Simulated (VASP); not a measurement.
# Ta8O21 (a cell with a defect) in VASP: single point with PBEsol

Aim: the single point of Ta8O21 (a cell with a defect) with PBEsol.

Everything below comes from runs of VASP 6.6.1. Logs are shortened: lines on timing, memory, paths and dates and some standing lists are left out, and cuts for length are marked.

### Step 1. The cell of the first run

The cell holds a defect, 29 atoms: a = 12.505 Å, b = 6.727 Å, c = 13.272 Å, α = 68.64°, β = 30.07°, γ = 81.29°.

### Step 2. Single point, PBEsol

INCAR reads:

```
ALGO = Normal
EDIFF = 1E-6
ENCUT = 520
GGA = PS
GGA_COMPAT = F
ISIF = 2
ISMEAR = -1
LASPH = T
LCHARG = F
LREAL = F
LWAVE = F
NBANDS = 127
NELECT = 216.0
NELM = 120
PREC = Accurate
SIGMA = 0.01
```

KPOINTS reads:

```
k-points
0
Gamma
  1 1 1
```

POSCAR reads:

```
Ta8O21
1.0
    0.0000000000     11.9846651800      3.5696847700
    5.7020527300      0.0000000000      3.5696847700
    5.7020527300     11.9846651800      0.0000000000
Ta O
8 21
Direct
    0.1366244721      0.3675637451      0.7137459677
    0.6389656198      0.8502350639      0.2100099542
    0.3778010201      0.1244136334      0.7801358761
    0.8574264136      0.6299858768      0.2999930713
    0.3051953172      0.2127232440      0.3523541330
    0.7820926830      0.7112520640      0.8473729471
    0.2219087023      0.2933003759      0.1291562575
    0.7246270416      0.7705747322      0.6553331618
    0.3271772016      0.6775588552      0.5235196553
    0.8744814416      0.1146633225      0.0146864108
    0.1234644109      0.8647771923      0.9943639805
    0.6851934327      0.3188983096      0.4688011756
    0.4691162609      0.5286334648      0.1581981352
    1.0123714077     -0.0105762268      0.6444009511
    0.0080125270      0.9947121477      0.3486321465
    0.5354944845      0.4579363724      0.8471352136
    0.5139220218      0.0693199545      0.2057199432
    0.9199701981      0.4901803683      0.8170542984
    0.0770132220      0.4996931632      0.2058562574
    0.5037048005      0.9098715585      0.7675624206
    0.2609837311      0.2664309067      0.5234784844
    0.7365527834      0.7374608449      0.0427462508
    0.2785717532      0.2465827410      0.9469816335
    0.7514366677      0.7224282080      0.4814915600
    0.2946693814      0.2879652584      0.7097345647
    0.6996104216      0.6987948499      0.3048170546
    0.2323025926      0.2365687806      0.2708688277
    0.6597514962      0.8777660589      0.8194022168
   -0.1195179231      0.6375656273      0.6496557204
```

Potentials or basis: VASP PAW PBE potentials, release 64 (Ta_pv, O).

On the command line:

```console
$ cat potpaw_PBE.64/Ta_pv/POTCAR potpaw_PBE.64/O/POTCAR > POTCAR
$ mpirun -np 1 vasp_gam > vasp.out
```

OUTCAR:

```text
EDIFF = 1E-6
   ENCUT = 520
   GGA = PS
   ISIF = 2
   ISMEAR = -1
   LASPH = T
   LREAL = F
   NELECT = 216.0
   NELM = 120
   PREC = Accurate

 ion  position               nearest neighbor table
   1  0.137  0.368  0.714-  21 1.84  18 1.90   9 1.91  10 1.92  25 1.93   2 3.52
   2  0.639  0.850  0.210-  22 1.80  10 1.89   9 1.91  26 1.92  17 2.00   1 3.52
   3  0.378  0.124  0.780-  23 1.84  20 1.90  12 1.91  11 1.91  25 1.94   4 3.52
   4  0.857  0.630  0.300-  24 1.81  11 1.89  12 1.91  26 1.91  19 2.00   3 3.52
   5  0.305  0.213  0.352-  17 1.83  13 1.88  14 1.88  27 1.89  21 1.99   6 3.50
   6  0.782  0.711  0.847-  14 1.89  13 1.91  18 1.95  29 1.95  28 1.97  22 2.20   8 3.08   5 3.50

   7  0.222  0.293  0.129-  19 1.82  16 1.87  15 1.89  27 1.89  23 1.99   8 3.52
   8  0.725  0.771  0.655-  15 1.89  16 1.92  28 1.96  20 1.96  29 1.97  24 2.17   6 3.08   7 3.52

   9  0.327  0.678  0.524-   2 1.91   1 1.91
  10  0.874  0.115  0.015-   2 1.89   1 1.92
  11  0.123  0.865  0.994-   4 1.89   3 1.91
  12  0.685  0.319  0.469-   4 1.91   3 1.91
  13  0.469  0.529  0.158-   5 1.88   6 1.91
  14  0.012  0.989  0.644-   5 1.88   6 1.89
[... 13 lines left out ...]
  28  0.660  0.878  0.819-   8 1.96   6 1.97
  29  0.880  0.638  0.650-   6 1.95   8 1.97

  LATTYP: Found a face centered orthorhombic cell.
 ALAT       =     7.1393695400
 B/A-ratio  =     1.5973546958
 C/A-ratio  =     3.3573455227

  Lattice vectors:

 A1 = (   5.7020527300,  11.9846651800,   0.0000000000)
 A2 = (   0.0000000000,  11.9846651800,   3.5696847700)
 A3 = (   5.7020527300,   0.0000000000,   3.5696847700)

Analysis of symmetry for initial positions (statically):
=====================================================================
 Subroutine PRICEL returns:
 Original cell was already a primitive cell.

 Routine SETGRP: Setting up the symmetry group for a
 face centered orthorhombic supercell.

 Subroutine GETGRP returns: Found  1 space group operations
 (whereof  1 operations were pure point group operations)
 out of a pool of  8 trial point group operations.

The static configuration has the point symmetry C_1 .

Analysis of symmetry for dynamics (positions and initial velocities):
=====================================================================
 Subroutine PRICEL returns:
 Original cell was already a primitive cell.

 Routine SETGRP: Setting up the symmetry group for a
 face centered orthorhombic supercell.

 Subroutine GETGRP returns: Found  1 space group operations
 (whereof  1 operations were pure point group operations)
 out of a pool of  8 trial point group operations.

The dynamic configuration has the point symmetry C_1 .

 Subroutine INISYM returns: Found  1 space group operations
 (whereof  1 operations are pure point group operations),
 and found     1 'primitive' translations

----------------------------------------------------------------------------------------

                                     Primitive cell

  volume of cell :     487.8845

  direct lattice vectors                    reciprocal lattice vectors
     0.000000000 11.984665180  3.569684770    -0.087687719  0.041719981  0.140068390
     5.702052730  0.000000000  3.569684770     0.087687719 -0.041719981  0.140068390
     5.702052730 11.984665180  0.000000000     0.087687719  0.041719981 -0.140068390

  length of vectors
    12.504992956  6.727262050 13.271985715     0.170437223  0.170437223  0.170437223

  position of ions in fractional coordinates (direct lattice)
     0.136624472  0.367563745  0.713745968
     0.638965620  0.850235064  0.210009954
     0.377801020  0.124413633  0.780135876
     0.857426414  0.629985877  0.299993071
     0.305195317  0.212723244  0.352354133
     0.782092683  0.711252064  0.847372947
[... 21 lines left out ...]
     0.659751496  0.877766059  0.819402217
     0.880482077  0.637565627  0.649655720

  ion indices of the primitive-cell ions
   primitive index   ion index
                 1           1
                 2           2
                 3           3
                 4           4
                 5           5
                 6           6
[... 21 lines left out ...]
                28          28
                29          29

----------------------------------------------------------------------------------------

 KPOINTS: k-points

Automatic generation of k-mesh.
 Grid dimensions read from file:
 generate k-points for:    1    1    1

 Generating k-lattice:

  Cartesian coordinates                     Fractional coordinates (reciprocal lattice)
    -0.087687719  0.041719981  0.140068390     1.000000000 -0.000000000 -0.000000000
     0.087687719 -0.041719981  0.140068390     0.000000000  1.000000000  0.000000000
     0.087687719  0.041719981 -0.140068390     0.000000000  0.000000000  1.000000000

  Length of vectors
     0.170437223  0.170437223  0.170437223

  Shift w.r.t. Gamma in fractional coordinates (k-lattice)
     0.000000000  0.000000000  0.000000000

 Subroutine IBZKPT returns following result:
 ===========================================

 Found      1 irreducible k-points:

 Following reciprocal coordinates:
            Coordinates               Weight
  0.000000  0.000000  0.000000      1.000000
   k-points           NKPTS =      1   k-points in BZ     NKDIM =      1   number of bands    NBANDS=    127
   number of dos      NEDOS =    301   number of ions     NIONS =     29
   total plane-waves  NPLWV = 480000
   dimension x,y,z NGX =    96 NGY =   50 NGZ =  100
   dimension x,y,z NGXF=   192 NGYF=  100 NGZF=  200
   ions per type =               8  21
   NGX,Y,Z   is equivalent  to a cutoff of  12.76, 12.36, 12.53 a.u.
   NGXF,Y,Z  is equivalent  to a cutoff of  25.53, 24.71, 25.05 a.u.
 SYSTEM =  unknown system
   PREC   = accura    normal or accurate (medium, high low for compatibility)
   ISTART =      0    job   : 0-new  1-cont  2-samecut
   ICHARG =      2    charge: 1-file 2-atom 10-const
   ISPIN  =      1    spin polarized calculation?
   LNONCOLLINEAR =      F non collinear calculations
   LSORBIT =      F    spin-orbit coupling
   LASPH  =      T    aspherical Exc in radial PAW
   ENCUT  =  520.0 eV  38.22 Ry    6.18 a.u.  23.25 12.51 24.68*2*pi/ulx,y,z
   NELM   =    120;   NELMIN=  2; NELMDL= -5     # of ELM steps
   EDIFF  = 0.1E-05   stopping-criterion for ELM
   LREAL  =      F    real-space projection
   EDIFFG = 0.1E-04   stopping-criterion for IOM
   NSW    =      0    number of steps for IOM
   IBRION =     -1    ionic relax: 0-MD 1-quasi-New 2-CG
   NFREE  =      0    steps in history (QN), initial steepest desc. (CG)
   ISIF   =      2    stress and relaxation
   ISYM   =      2    0-nonsym 1-usesym 2-fastsym
   POTIM  = 0.5000    time-step for ionic-motion
   TEBEG  =    0.0;   TEEND  =   0.0 temperature during run
   PSTRESS=    0.0 pullay stress
   NELECT =     216.0000    total number of electrons
   NUPDOWN=      -1.0000    fix difference up-down
   EMIN   =  10.00;   EMAX   =-10.00  energy-range for DOS
   EFERMI =   0.00;   METHOD = LEGACY
   ISMEAR =    -1;   SIGMA  =   0.01  broadening in eV -4-tet -1-fermi 0-gaus
   EFERMI_NEDOS =   21; number of points for ismear=-14 and -15
   IALGO  =     38    algorithm
   IMIX   =      4    mixing-type and parameters
     AMIX     =   0.40;   BMIX     =  1.00
     AMIX_MAG =   1.60;   BMIX_MAG =  1.00
  volume/ion in A,a.u.               =      16.82       113.53
  Fermi-wavevector in a.u.,A,eV,Ry     =   1.247729  2.357867 21.181941  1.556829
  Thomas-Fermi vector in A             =   2.381848
   LORBIT       =      0    0 simple, 1 ext, 2 COOP (PROOUT), +10 PAW based schemes
   GGA     = PS    functional components
   LHFCALC =     F    Hartree Fock is set to
   AEXX    =    0.0000 exact exchange contribution
   IVDW    =     0    specifies the selected vdW correction
   LEPSILON=     F    determine dielectric tensor
   LRPA    =     F    only Hartree local field effects (RPA)
 non-spin polarized calculation
  energy-cutoff  :      520.00
  volume of cell :      487.88
 maximum number of plane-waves:      6579
 NGX is ok and might be reduce to    96

 number of electron     216.0000007 magnetization

 Free energy of the ion-electron system (eV)
  ---------------------------------------------------
  ext. energy  EPLUGINS =         0.00000000
  ---------------------------------------------------
  free energy    TOTEN  =      -286.37738372 eV

  energy without entropy =     -286.37738372  energy(sigma->0) =     -286.37738372

 E-fermi :  -0.2775     XC(G=0):  -8.8475

 val. band max:       -0.5238572028   @ k =   0.0000   0.0000   0.0000
 cond. band min:       2.7905144120   @ k =   0.0000   0.0000   0.0000
 fundamental gap:      3.3143716149
 Fermi energy:        -0.2774872142

 k-point     1 :       0.0000    0.0000    0.0000
  band No.  band energies     occupation
      1     -34.7212      2.00000
      2     -34.7094      2.00000
      3     -34.6524      2.00000
      4     -34.6423      2.00000
      5     -34.6174      2.00000
      6     -34.5533      2.00000
[... 112 lines left out ...]
    119       4.4233      0.00000
    120       4.4507      0.00000
 [bands above 120 left out]

------------------------ aborting loop because EDIFF is reached ----------------------------------------

  FORCE on cell =-STRESS in cart. coord.  units (eV):
  Direction    XX          YY          ZZ          XY          YZ          ZX
  --------------------------------------------------------------------------------------
  -------------------------------------------------------------------------------------
  Total       17.4930800     21.4512818     37.4912257     -1.5356153      0.3345394     -0.0648871
  in kB       57.4460098     70.4444584    123.1184741     -5.0428496      1.0986031     -0.2130846
  external PRESSURE =      83.6696474 kB  Pullay stress =       0.0000000 kB

 VOLUME and BASIS-vectors are now :
 -----------------------------------------------------------------------------
  energy-cutoff  :      520.00
  volume of cell :      487.88
      direct lattice vectors                 reciprocal lattice vectors
     0.000000000 11.984665180  3.569684770    -0.087687719  0.041719981  0.140068390
     5.702052730  0.000000000  3.569684770     0.087687719 -0.041719981  0.140068390
     5.702052730 11.984665180  0.000000000     0.087687719  0.041719981 -0.140068390

 POSITION                                       TOTAL-FORCE (eV/Angst)
 -----------------------------------------------------------------------------------
      6.16568     10.19140      1.79979         0.063370      0.045324     -0.008591
      6.04557     10.17469      5.31598         0.152093      0.039256     -0.004436
      5.15779     13.87749      1.79275        -0.057010     -0.053418     -0.005714
      5.30279     13.87128      5.30959        -0.145956     -0.026536      0.017918
      3.22210      7.88051      1.84881         0.096413      0.036085     -0.028589
      8.88736     19.52860      5.33077         0.054277      0.130628      0.014948
[... 21 lines left out ...]
      9.67734     17.72716      5.48845         0.117343     -0.062505      0.004660
      7.33980     18.33819      5.41895        -0.152833      0.103878      0.069300
 -----------------------------------------------------------------------------------
    total drift:                                0.001537     -0.001966      0.002362

  FREE ENERGIE OF THE ION-ELECTRON SYSTEM (eV)
  ---------------------------------------------------
  free  energy   TOTEN  =      -286.3773837244 eV

  energy  without entropy=     -286.3773837244  energy(sigma->0) =     -286.37738372
```

Run time: 2.1 min. Hardware: 1 thread of Intel Xeon 8481C, shared host; peak memory 0.88 GiB.

What came out:

```yaml
Free_energy: -286.3774 eV
Largest_force: 0.239 eV/Å
```

Forces in eV/Å, atoms in the order of the input:
```
Ta   0.063  0.045 -0.009
Ta   0.152  0.039 -0.004
Ta  -0.057 -0.053 -0.006
Ta  -0.146 -0.027  0.018
Ta   0.096  0.036 -0.029
Ta   0.054  0.131  0.015
Ta  -0.094 -0.001 -0.052
Ta  -0.020 -0.115 -0.019
O    0.100  0.014 -0.004
O    0.033  0.053  0.032
O   -0.033 -0.054  0.005
O   -0.108 -0.016 -0.016
O    0.076 -0.037  0.045
O    0.093  0.000 -0.026
O   -0.080 -0.019 -0.014
O   -0.096  0.045  0.041
O   -0.101  0.050  0.026
O    0.058 -0.019 -0.046
O    0.128 -0.054  0.035
O   -0.049  0.023 -0.024
O   -0.114 -0.027  0.021
O   -0.205 -0.122 -0.014
O    0.100  0.028  0.021
O    0.187  0.096 -0.019
O   -0.001  0.005  0.032
O   -0.004 -0.030 -0.049
O    0.003 -0.034 -0.033
O    0.117 -0.063  0.005
O   -0.153  0.104  0.069
```

Levels at points of the mesh, in eV from the Fermi level:
| k point | band 104 | band 105 | band 106 | band 107 | band 108 | band 109 | band 110 | band 111 | band 112 | band 113 |
| --- | --- | --- | --- | --- | --- | --- | --- | --- | --- | --- |
| (0.00, 0.00, 0.00) | -0.72 | -0.53 | -0.33 | -0.26 | -0.25 | 3.07 | 3.24 | 3.57 | 4.02 | 4.19 |

Caveat: the k points lie up to 1.07 Å⁻¹ apart, too coarse for converged energies, forces and pressures; the cell carries a net charge on a neutralising background, which shifts energy and pressure; the cell is charged against a uniform background, so pressure and absolute levels hang on convention; the PAW data sets were made with another functional, which shifts forces and pressure a little; spin-orbit coupling is left out, which moves the levels of the heavy elements.
